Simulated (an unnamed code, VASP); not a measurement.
## One calculation of La3Si2O, two programs

```xyz
6
Lattice="3.4096 1.9686 3.4459 -3.4096 1.9686 3.4459 0.0000 -3.9371 3.4459" Properties=species:S:1:pos:R:3 pbc="T T T"
La    1.7048    0.9843    1.7230
La   -1.7048    0.9843    1.7230
La    0.0000   -1.9686    1.7230
Si    0.0000    0.0000    4.0379
Si    0.0000    0.0000    6.2999
O     0.0000    0.0000    0.0000
```

Change from the starting cell: species swapped into the Lu2AlCo3 type (R-3m, No. 166).

Alike in both runs: functional PBE; k mesh 6 × 6 × 6; occupations gaussian, width 0.1 eV; no spin polarisation.

The unnamed code relaxed the structure, and its values are those at the end. VASP's run is a single point on that final structure, the one shown.

|  | VASP | unnamed code |
| --- | --- | --- |
| version | VASP 6.6.1 | unnamed code |
| potentials or method | VASP PAW PBE potentials, release 64 (La, Si, O) | scalar-relativistic, plane waves, PAW |
| plane-wave cutoff (eV) | 520 | 420 |
| valence electrons in the cell | 47 | 47 |

|  | VASP | unnamed code | unnamed code less VASP |
| --- | --- | --- | --- |
| gap on the k mesh at the Fermi level (eV) | none | none | - |
| pressure (GPa) | -0.1 | 0.0 | +0.10 |

A gap of «none» marks a metal or a gap that the smearing closes.

Spin-orbit coupling is off throughout.

Cost of the runs:

|  | unnamed code | VASP |
| --- | --- | --- |
| wall time | 47 s | not given |
| run on | 1 thread | 1 core |
| processor | Arm Neoverse V1 | Intel Xeon Platinum 8259CL (Skylake/Cascade Lake) |
| launch command | `dft run input.yaml --threads 1 --pin off --max-ram 2560MiB --backend cpu --events-out ev --progress --plain --runs-dir out` | `mpirun -np 1 vasp_std > vasp.out` |

Each run was timed once on a host shared with other jobs, which can slow it. The unnamed code's time covers its whole relaxation, of 4 steps. The unnamed code was a development build. These times show the scale of the cost.
